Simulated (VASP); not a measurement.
# Te2Pb (P1) in VASP: single point with PBE

Aim: the single point of Te2Pb with PBE.

All numbers are computed with VASP 6.6.1; they aren't measurements. Logs are shortened: lines on timing, memory, paths and dates and some standing lists are left out, and cuts for length are marked.

**1. The cell of the first run**

The typed cell holds 3 atoms: a = 6.634 Å, b = 6.701 Å, c = 6.662 Å, α = 38.40°, β = 38.37°, γ = 37.90°.

**2. Single point, PBE (atoms moved at random and the cell strained at random)**

Input file INCAR:

```
PREC = Accurate ; ENCUT = 520
EDIFF = 1E-7 ; ISMEAR = 0
SIGMA = 0.05 ; LREAL = False
LASPH = True ; NELM = 100
ALGO = Normal ; ISIF = 2
LWAVE = False ; LCHARG = True
GGA = PE ; LELF = True
LVHAR = True ; NBANDS = 20
LUSENCCL = False
```

Input file KPOINTS:

```
Automatic mesh
0
Gamma
  10 10 10
```

Input file POSCAR:

```
Te2Pb
1.0
    2.1141864433      1.2771511032      6.1573117628
   -2.2168539712      1.2918111741      6.1901326722
   -0.0386377701     -2.5244560789      6.1647697387
Pb Te
1 2
Direct
   -0.0194637282     -0.0433143032      0.0651229153
    0.2283276932      0.2424862703      0.1924265218
    0.7911360350      0.8008280328      0.7424505629
```

Potentials or basis: VASP PAW PBE potentials, release 64 (Pb_d, Te).

The run is started by

```
$ cat potpaw_PBE.64/Pb_d/POTCAR potpaw_PBE.64/Te/POTCAR > POTCAR
$ mpirun -np 1 vasp_std > vasp.out
```

OUTCAR:

```text
PREC = Accurate
   ENCUT = 520
   EDIFF = 1E-7
   ISMEAR = 0
   LREAL = False
   LASPH = True
   NELM = 100
   ISIF = 2
   GGA = PE

 ion  position               nearest neighbor table
   1  0.981  0.957  0.065-   3 2.97   2 3.12   2 3.18   3 3.34   3 3.49   2 3.56
   2  0.228  0.242  0.192-   1 3.12   1 3.18   3 3.21   3 3.24   3 3.26   1 3.56
   3  0.791  0.801  0.742-   1 2.97   2 3.21   2 3.24   2 3.26   1 3.34   1 3.49

  Warning from LATTYP: Got some problem with cell dimensions!
  Tried to take original basis but could not verify dimensions!
  LATTYP: Found a triclinic cell.
 ALAT       =     4.3942194806
 B/A-ratio  =     0.9942285661
 C/A-ratio  =     1.5249165183
 COS(alpha) =     0.0031527278
 COS(beta)  =     0.3367542705
 COS(gamma) =     0.5114378993

  Lattice vectors:

 A1 = (   2.1782162011,  -3.8162672530,  -0.0253629335)
 A2 = (  -2.1528242134,  -3.8016071821,   0.0074579759)
 A3 = (   2.2168539712,  -1.2918111741,  -6.1901326722)

Analysis of symmetry for initial positions (statically):
=====================================================================
 Subroutine PRICEL returns:
 Original cell was already a primitive cell.

 Routine SETGRP: Setting up the symmetry group for a
 triclinic supercell.

 Subroutine GETGRP returns: Found  1 space group operations
 (whereof  1 operations were pure point group operations)
 out of a pool of  2 trial point group operations.

The static configuration has the point symmetry C_1 .

Analysis of symmetry for dynamics (positions and initial velocities):
=====================================================================
 Subroutine PRICEL returns:
 Original cell was already a primitive cell.

 Routine SETGRP: Setting up the symmetry group for a
 triclinic supercell.

 Subroutine GETGRP returns: Found  1 space group operations
 (whereof  1 operations were pure point group operations)
 out of a pool of  2 trial point group operations.

The dynamic configuration has the point symmetry C_1 .

 Subroutine INISYM returns: Found  1 space group operations
 (whereof  1 operations are pure point group operations),
 and found     1 'primitive' translations

----------------------------------------------------------------------------------------

                                     Primitive cell

  volume of cell :     101.7890

  direct lattice vectors                    reciprocal lattice vectors
[... 87 lines left out ...]
   ENCUT  =  520.0 eV  38.22 Ry    6.18 a.u.  12.34 12.46 12.39*2*pi/ulx,y,z
   NELM   =    100;   NELMIN=  2; NELMDL= -5     # of ELM steps
   EDIFF  = 0.1E-06   stopping-criterion for ELM
   LREAL  =      F    real-space projection
   EDIFFG = 0.1E-05   stopping-criterion for IOM
   NSW    =      0    number of steps for IOM
   IBRION =     -1    ionic relax: 0-MD 1-quasi-New 2-CG
   NFREE  =      0    steps in history (QN), initial steepest desc. (CG)
   ISIF   =      2    stress and relaxation
   ISYM   =      2    0-nonsym 1-usesym 2-fastsym
   POTIM  = 0.5000    time-step for ionic-motion
   TEBEG  =    0.0;   TEEND  =   0.0 temperature during run
   PSTRESS=    0.0 pullay stress
   NELECT =      26.0000    total number of electrons
   NUPDOWN=      -1.0000    fix difference up-down
   EMIN   =  10.00;   EMAX   =-10.00  energy-range for DOS
   EFERMI =   0.00;   METHOD = LEGACY
   ISMEAR =     0;   SIGMA  =   0.05  broadening in eV -4-tet -1-fermi 0-gaus
   EFERMI_NEDOS =   21; number of points for ismear=-14 and -15
   IALGO  =     38    algorithm
   IMIX   =      4    mixing-type and parameters
     AMIX     =   0.40;   BMIX     =  1.00
     AMIX_MAG =   1.60;   BMIX_MAG =  1.00
  volume/ion in A,a.u.               =      33.93       228.97
  Fermi-wavevector in a.u.,A,eV,Ry     =   1.038721  1.962899 14.679896  1.078942
  Thomas-Fermi vector in A             =   2.173219
   LORBIT       =      0    0 simple, 1 ext, 2 COOP (PROOUT), +10 PAW based schemes
   GGA     = PE    functional components
   LHFCALC =     F    Hartree Fock is set to
   AEXX    =    0.0000 exact exchange contribution
   IVDW    =     0    specifies the selected vdW correction
   LEPSILON=     F    determine dielectric tensor
   LRPA    =     F    only Hartree local field effects (RPA)
 non-spin polarized calculation
 Gauss-broadening in eV      SIGMA  =   0.05
  energy-cutoff  :      520.00
  volume of cell :      101.79
 maximum number of plane-waves:      2762
 NGX is ok and might be reduce to    50
   NGX = 25   NGY = 25   NGZ = 25

 number of electron      26.0000000 magnetization

 Free energy of the ion-electron system (eV)
  ---------------------------------------------------
  ext. energy  EPLUGINS =         0.00000000
  ---------------------------------------------------
  free energy    TOTEN  =        -9.70049265 eV

  energy without entropy =       -9.69660937  energy(sigma->0) =       -9.69855101

 E-fermi :   5.7279     XC(G=0):  -9.2367

 val. band max:        5.7275761956   @ k =   0.5000   0.5000   0.4000
 cond. band min:       5.7283378674   @ k =   0.4000   0.3000   0.4000
 fundamental gap:      0.0007616718
 Fermi energy:         5.7278902640

 k-point     1 :       0.0000    0.0000    0.0000
  band No.  band energies     occupation
      1     -11.0834      2.00000
      2     -11.0637      2.00000
      3     -11.0499      2.00000
      4     -11.0414      2.00000
      5     -11.0343      2.00000
      6      -6.9624      2.00000
[... 541 lines left out ...]
     19      12.1562      0.00000
     20      13.7780      0.00000

 [... further k-points ...]

------------------------ aborting loop because EDIFF is reached ----------------------------------------

  FORCE on cell =-STRESS in cart. coord.  units (eV):
  Direction    XX          YY          ZZ          XY          YZ          ZX
  --------------------------------------------------------------------------------------
  -------------------------------------------------------------------------------------
  Total        0.2936298      0.8088880      1.0466223      0.0942479     -0.6898157     -0.1740732
  in kB        4.6217883     12.7320475     16.4740288      1.4834793    -10.8578264     -2.7399443
  external PRESSURE =      11.2759549 kB  Pullay stress =       0.0000000 kB

 VOLUME and BASIS-vectors are now :
 -----------------------------------------------------------------------------
  energy-cutoff  :      520.00
  volume of cell :      101.79
      direct lattice vectors                 reciprocal lattice vectors
     2.114186443  1.277151103  6.157311763     0.231758269  0.131912336  0.055470283
    -2.216853971  1.291811174  6.190132672    -0.230056406  0.130381286  0.051948893
    -0.038637770 -2.524456079  6.164769739    -0.000474996 -0.262670449  0.054646264

 POSITION                                       TOTAL-FORCE (eV/Angst)
 -----------------------------------------------------------------------------------
     -0.05031      2.32375     12.36095        -0.065637      0.625000     -0.217699
     -0.06226      0.11908      4.09317         0.022330     -0.171126      0.609273
     -0.13140      0.17064     14.40554         0.043307     -0.453874     -0.391573
 -----------------------------------------------------------------------------------
    total drift:                                0.000033      0.000361      0.000432

  FREE ENERGIE OF THE ION-ELECTRON SYSTEM (eV)
  ---------------------------------------------------
  free  energy   TOTEN  =        -9.7004926478 eV

  energy  without entropy=       -9.6966093674  energy(sigma->0) =       -9.69855101
```

stdout:

```text
[vt-gpu-oi-0:11690] opal_ifinit: socket() failed with errno=97
 Offloading initialized ...    1 GPUs detected
 POSCAR found type information on POSCAR PbTe
 POSCAR found :  2 types and       3 ions
 scaLAPACK will be used selectively (only on CPU)
 LDA part: xc-table for (Slater+PW92), standard interpolation
 POSCAR, INCAR and KPOINTS ok, starting setup
 FFT: planning ... GRIDC
 FFT: planning ... GRID_SOFT
 FFT: planning ... GRID
 WAVECAR not read
 entering main loop
```

Run time: 22 min. Hardware: 1 × NVIDIA H100 80GB with 1 thread of Intel Xeon Platinum 8481C at 2.70GHz (Sapphire Rapids), shared host; peak memory 2 GiB.

What came out:

| Property | Result |
| --- | --- |
| Free energy | -9.7005 eV |
| Pressure | 1.1 GPa |
| Largest force | 0.665 eV/Å |
| Band gap on the k mesh | zero (bands 13 and 14 overlap by 0.72 eV) |

Forces on the atoms (eV/Å):
```
Pb  -0.066  0.625 -0.218
Te   0.022 -0.171  0.609
Te   0.043 -0.454 -0.392
```

Levels at points of the mesh, in eV from the Fermi level:
```csv
k point,band 9,band 10,band 11,band 12,band 13,band 14,band 15,band 16,band 17,band 18
"(0.00, 0.00, 0.00)",-1.81,-1.57,-1.28,-1.08,-0.23,-0.09,2.58,2.62,3.67,5.93
"(0.50, 0.00, 0.00)",-4.58,-3.04,-2.55,-2.51,-0.98,0.43,1.82,4.01,4.33,6.16
"(0.00, 0.50, 0.00)",-4.56,-3.09,-2.51,-2.47,-1.08,0.55,1.78,4.16,4.23,6.13
"(0.50, 0.50, 0.00)",-4.62,-2.92,-2.72,-1.26,0.02,0.36,1.94,2.45,4.03,4.25
"(0.00, 0.00, 0.50)",-4.54,-3.03,-2.46,-2.38,-1.15,0.69,1.85,4.10,4.32,5.89
"(0.50, 0.00, 0.50)",-4.57,-2.96,-2.74,-1.25,-0.01,0.30,1.83,2.19,4.12,4.31
"(0.00, 0.50, 0.50)",-4.54,-3.00,-2.75,-1.40,-0.04,0.27,1.85,2.10,4.28,4.39
"(0.50, 0.50, 0.50)",-2.83,-1.81,-1.71,-0.14,-0.08,1.23,2.23,2.89,3.10,4.35
```

Caveat: the cell differs from its parent crystal (atoms moved at random and the cell strained at random); semilocal functionals underestimate gaps, and a narrow one can read as zero; spin-orbit coupling is left out, which moves the levels of the heavy elements.
